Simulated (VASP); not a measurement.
# Ni (Fm-3m) in VASP: notebook

The runs below take Ni through single point, with PBE.

Everything below comes from runs of VASP 6.6.1. Logs are shortened: lines on timing, memory, paths and dates and some standing lists are left out, and cuts for length are marked.

## (1) The cell of the first run

Symmetry: Fm-3m, No. 225, cubic system. The conventional cell has a = 3.524 Å, b = 3.524 Å, c = 3.524 Å, α = 90.00°, β = 90.00°, γ = 90.00°. Within 3.3 Å of Ni (site symmetry m-3m) lie 12 Ni at 2.49 Å.

## (2) Single point, PBE, collinear spin, ferromagnetic start

INCAR

```
SYSTEM = Ni
PREC = Accurate
ENCUT = 600
EDIFF = 1E-6
ISMEAR = -1
SIGMA = 0.1
LREAL = .False.
LASPH = .True.
NELM = 200
ALGO = Normal
ISIF = 2
LWAVE = .False.
LCHARG = .True.
ISPIN = 2
MAGMOM = 0.7
LORBIT = 11
NUPDOWN = 0.6
LMAXMIX = 4
GGA = PE
LELF = .True.
LVHAR = .True.
NBANDS = 15
GGA_COMPAT = .False.
```

KPOINTS

```
regular mesh
0
Gamma
  16 16 16
  0 0 0
```

POSCAR

```
Ni
1.0
    0.0000000000      1.7619350000      1.7619350000
    1.7619350000      0.0000000000      1.7619350000
    1.7619350000      1.7619350000      0.0000000000
Ni
1
Direct
    0.0000000000      0.0000000000      0.0000000000
```

Potentials or basis: VASP PAW PBE potentials, release 64 (Ni).

The run is started by

```bash
$ cat potpaw_PBE.64/Ni/POTCAR > POTCAR
$ mpirun -np 1 vasp_std > vasp.out
```

OUTCAR:

```text
SYSTEM = Ni
   PREC = Accurate
   ENCUT = 600
   EDIFF = 1E-6
   ISMEAR = -1
   LREAL = .False.
   LASPH = .True.
   NELM = 200
   ISIF = 2
   ISPIN = 2
   LORBIT = 11
   NUPDOWN = 0.6
   GGA = PE

 ion  position               nearest neighbor table
   1  0.000  0.000  0.000-

  LATTYP: Found a face centered cubic cell.
 ALAT       =     3.5238700000

  Lattice vectors:

 A1 = (   0.0000000000,   1.7619350000,   1.7619350000)
 A2 = (   1.7619350000,   0.0000000000,   1.7619350000)
 A3 = (   1.7619350000,   1.7619350000,   0.0000000000)

Analysis of symmetry for initial positions (statically):
=====================================================================
 Subroutine PRICEL returns:
 Original cell was already a primitive cell.

 Routine SETGRP: Setting up the symmetry group for a
 face centered cubic supercell.

 Subroutine GETGRP returns: Found 48 space group operations
 (whereof 48 operations were pure point group operations)
 out of a pool of 48 trial point group operations.

The static configuration has the point symmetry O_h .

Analysis of symmetry for dynamics (positions and initial velocities):
=====================================================================
 Subroutine PRICEL returns:
 Original cell was already a primitive cell.

 Routine SETGRP: Setting up the symmetry group for a
 face centered cubic supercell.

 Subroutine GETGRP returns: Found 48 space group operations
 (whereof 48 operations were pure point group operations)
 out of a pool of 48 trial point group operations.

The dynamic configuration has the point symmetry O_h .

Analysis of structural, dynamic, and magnetic symmetry:
=====================================================================
 Subroutine PRICEL returns:
 Original cell was already a primitive cell.

 Routine SETGRP: Setting up the symmetry group for a
 face centered cubic supercell.

 Subroutine GETGRP returns: Found 48 space group operations
 (whereof 48 operations were pure point group operations)
 out of a pool of 48 trial point group operations.

The overall configuration has the point symmetry O_h .

 Subroutine INISYM returns: Found 48 space group operations
 (whereof 48 operations are pure point group operations),
 and found     1 'primitive' translations

----------------------------------------------------------------------------------------

                                     Primitive cell

  volume of cell :      10.9396

  direct lattice vectors                    reciprocal lattice vectors
     0.000000000  1.761935000  1.761935000    -0.283778914  0.283778914  0.283778914
     1.761935000  0.000000000  1.761935000     0.283778914 -0.283778914  0.283778914
     1.761935000  1.761935000  0.000000000     0.283778914  0.283778914 -0.283778914

  length of vectors
     2.491752373  2.491752373  2.491752373     0.491519496  0.491519496  0.491519496

  position of ions in fractional coordinates (direct lattice)
     0.000000000  0.000000000  0.000000000

  ion indices of the primitive-cell ions
   primitive index   ion index
                 1           1

----------------------------------------------------------------------------------------

 KPOINTS: regular mesh

Automatic generation of k-mesh.
 Grid dimensions read from file:
 generate k-points for:   16   16   16

 Generating k-lattice:

  Cartesian coordinates                     Fractional coordinates (reciprocal lattice)
    -0.017736182  0.017736182  0.017736182     0.062500000  0.000000000  0.000000000
     0.017736182 -0.017736182  0.017736182     0.000000000  0.062500000  0.000000000
     0.017736182  0.017736182 -0.017736182     0.000000000  0.000000000  0.062500000

  Length of vectors
     0.030719969  0.030719969  0.030719969

  Shift w.r.t. Gamma in fractional coordinates (k-lattice)
     0.000000000  0.000000000  0.000000000

 Subroutine IBZKPT returns following result:
 ===========================================

 Found    145 irreducible k-points:

 Following reciprocal coordinates:
            Coordinates               Weight
  0.000000  0.000000  0.000000      1.000000
  0.062500  0.000000  0.000000      8.000000
  0.125000  0.000000  0.000000      8.000000
  0.187500  0.000000  0.000000      8.000000
  0.250000  0.000000  0.000000      8.000000
  0.312500  0.000000  0.000000      8.000000
[... 16 lines left out ...]
 -0.125000  0.062500  0.000000     24.000000
 -0.062500  0.062500  0.000000     12.000000
 [... further k-points ...]
   k-points           NKPTS =    145   k-points in BZ     NKDIM =    145   number of bands    NBANDS=     15
   number of dos      NEDOS =    301   number of ions     NIONS =      1
   total plane-waves  NPLWV =   8000
   dimension x,y,z NGX =    20 NGY =   20 NGZ =   20
   dimension x,y,z NGXF=    40 NGYF=   40 NGZF=   40
   ions per type =               1
   NGX,Y,Z   is equivalent  to a cutoff of  13.34, 13.34, 13.34 a.u.
   NGXF,Y,Z  is equivalent  to a cutoff of  26.69, 26.69, 26.69 a.u.
 SYSTEM =  Ni
   PREC   = accura    normal or accurate (medium, high low for compatibility)
   ISTART =      0    job   : 0-new  1-cont  2-samecut
   ICHARG =      2    charge: 1-file 2-atom 10-const
   ISPIN  =      2    spin polarized calculation?
   LNONCOLLINEAR =      F non collinear calculations
   LSORBIT =      F    spin-orbit coupling
   LASPH  =      T    aspherical Exc in radial PAW
   ENCUT  =  600.0 eV  44.10 Ry    6.64 a.u.   4.98  4.98  4.98*2*pi/ulx,y,z
   NELM   =    200;   NELMIN=  2; NELMDL= -5     # of ELM steps
   EDIFF  = 0.1E-05   stopping-criterion for ELM
   LREAL  =      F    real-space projection
   EDIFFG = 0.1E-04   stopping-criterion for IOM
   NSW    =      0    number of steps for IOM
   IBRION =     -1    ionic relax: 0-MD 1-quasi-New 2-CG
   NFREE  =      0    steps in history (QN), initial steepest desc. (CG)
   ISIF   =      2    stress and relaxation
   ISYM   =      2    0-nonsym 1-usesym 2-fastsym
   POTIM  = 0.5000    time-step for ionic-motion
   TEBEG  =    0.0;   TEEND  =   0.0 temperature during run
   PSTRESS=    0.0 pullay stress
   NELECT =      10.0000    total number of electrons
   NUPDOWN=       0.6000    fix difference up-down
   EMIN   =  10.00;   EMAX   =-10.00  energy-range for DOS
   EFERMI =   0.00;   METHOD = LEGACY
   ISMEAR =    -1;   SIGMA  =   0.10  broadening in eV -4-tet -1-fermi 0-gaus
   EFERMI_NEDOS =   21; number of points for ismear=-14 and -15
   IALGO  =     38    algorithm
   IMIX   =      4    mixing-type and parameters
     AMIX     =   0.40;   BMIX     =  1.00
     AMIX_MAG =   1.60;   BMIX_MAG =  1.00
  volume/ion in A,a.u.               =      10.94        73.82
  Fermi-wavevector in a.u.,A,eV,Ry     =   1.588821  3.002436 34.345893  2.524352
  Thomas-Fermi vector in A             =   2.687765
   LORBIT       =     11    0 simple, 1 ext, 2 COOP (PROOUT), +10 PAW based schemes
   GGA     = PE    functional components
   LHFCALC =     F    Hartree Fock is set to
   AEXX    =    0.0000 exact exchange contribution
   IVDW    =     0    specifies the selected vdW correction
   LEPSILON=     F    determine dielectric tensor
   LRPA    =     F    only Hartree local field effects (RPA)
 spin polarized calculation
  energy-cutoff  :      600.00
  volume of cell :       10.94
 maximum number of plane-waves:       380
   NGX =  9   NGY =  9   NGZ =  9

 number of electron      10.0000010 magnetization       0.5994572

 Free energy of the ion-electron system (eV)
  ---------------------------------------------------
  ext. energy  EPLUGINS =         0.00000000
  ---------------------------------------------------
  free energy    TOTEN  =        -5.49797446 eV

  energy without entropy =       -5.44352738  energy(sigma->0) =       -5.47075092

 E-fermi :   9.2868     XC(G=0): -13.2228

 val. band max:        9.2866795377   @ k =   0.3750   0.1250   0.0000
 cond. band min:       9.2987519393   @ k =   0.3750   0.3125   0.0000
 fundamental gap:      0.0120724017
 Fermi energy:         9.2855726689

 spin component 1

 k-point     1 :       0.0000    0.0000    0.0000
  band No.  band energies     occupation
      1       0.3266      1.00000
      2       6.9050      1.00000
      3       6.9050      1.00000
      4       6.9050      1.00000
      5       8.0569      1.00000
      6       8.0569      1.00000
      7      32.9745      0.00000
      8      36.7922      0.00000
      9      36.7922      0.00000
     10      36.7922      0.00000
     11      39.7195      0.00000
     12      39.7195      0.00000
     13      39.7195      0.00000
     14      42.6902      0.00000
     15      48.9351      0.00000
[... 397 lines left out ...]
 k-point    24 :      -0.0625    0.0625    0.0000
  band No.  band energies     occupation
      1       0.7298      1.00000
      2       6.7947      1.00000
      3       6.9872      1.00000
      4       7.0055      1.00000
      5       7.9741      1.00000
      6       8.0717      0.99999
      7      31.6026      0.00000
      8      33.2226      0.00000
      9      35.5396      0.00000
     10      37.3682      0.00000
     11      39.8898      0.00000
     12      40.0016      0.00000
     13      42.9675      0.00000
     14      45.0599      0.00000
     15      45.4856      0.00000

 [... further k-points ...]

 spin component 2

 k-point     1 :       0.0000    0.0000    0.0000
  band No.  band energies     occupation
      1       0.2921      1.00000
      2       7.6171      1.00000
      3       7.6171      1.00000
      4       7.6171      1.00000
      5       8.6313      0.99858
      6       8.6313      0.99858
      7      32.8165      0.00000
      8      36.7769      0.00000
      9      36.7769      0.00000
     10      36.7769      0.00000
     11      39.8131      0.00000
     12      39.8131      0.00000
     13      39.8131      0.00000
     14      42.5653      0.00000
     15      49.1175      0.00000
[... 397 lines left out ...]
 k-point    24 :      -0.0625    0.0625    0.0000
  band No.  band energies     occupation
      1       0.6960      1.00000
      2       7.4944      1.00000
      3       7.7037      1.00000
      4       7.7179      1.00000
      5       8.5433      0.99941
      6       8.6482      0.99832
      7      31.5621      0.00000
      8      33.2439      0.00000
      9      35.5081      0.00000
     10      37.3532      0.00000
     11      39.9778      0.00000
     12      39.9859      0.00000
     13      42.9527      0.00000
     14      45.2084      0.00000
     15      45.4828      0.00000

 [... further k-points ...]

------------------------ aborting loop because EDIFF is reached ----------------------------------------

  FORCE on cell =-STRESS in cart. coord.  units (eV):
  Direction    XX          YY          ZZ          XY          YZ          ZX
  --------------------------------------------------------------------------------------
  -------------------------------------------------------------------------------------
  Total       -0.0485444     -0.0485444     -0.0485444      0.0000000     -0.0000000      0.0000000
  in kB       -7.1096774     -7.1096774     -7.1096774      0.0000000     -0.0000000      0.0000000
  external PRESSURE =      -7.1096774 kB  Pullay stress =       0.0000000 kB

 VOLUME and BASIS-vectors are now :
 -----------------------------------------------------------------------------
  energy-cutoff  :      600.00
  volume of cell :       10.94
      direct lattice vectors                 reciprocal lattice vectors
     0.000000000  1.761935000  1.761935000    -0.283778914  0.283778914  0.283778914
     1.761935000  0.000000000  1.761935000     0.283778914 -0.283778914  0.283778914
     1.761935000  1.761935000  0.000000000     0.283778914  0.283778914 -0.283778914

 POSITION                                       TOTAL-FORCE (eV/Angst)
 -----------------------------------------------------------------------------------
      0.00000      0.00000      0.00000        -0.000000      0.000000      0.000000
 -----------------------------------------------------------------------------------
    total drift:                                0.000000      0.000000      0.000000

  FREE ENERGIE OF THE ION-ELECTRON SYSTEM (eV)
  ---------------------------------------------------
  free  energy   TOTEN  =        -5.4979744613 eV

  energy  without entropy=       -5.4435273789  energy(sigma->0) =       -5.47075092

 total charge

# of ion       s       p       d       tot
------------------------------------------
    1        0.495   0.492   8.313   9.300

 magnetization (x)

# of ion       s       p       d       tot
------------------------------------------
    1       -0.007  -0.024   0.642   0.612
```

Run time: 75 s. Hardware: 1 thread of Intel Xeon 8481C, shared host; peak memory 0.16 GiB.

What came out:

| Quantity | Value |
| --- | --- |
| Free energy | -5.4980 eV |
| Pressure | -0.7 GPa |
| Net moment | 0.60 μB per cell |
| Site moments | Ni +0.61 μB |
| Valence electrons inside the program's atomic spheres | Ni 9.30 |

Caveat: the total moment is fixed, so each spin has its own Fermi level and the state may be an excited one.

[end of part 1 of 2]
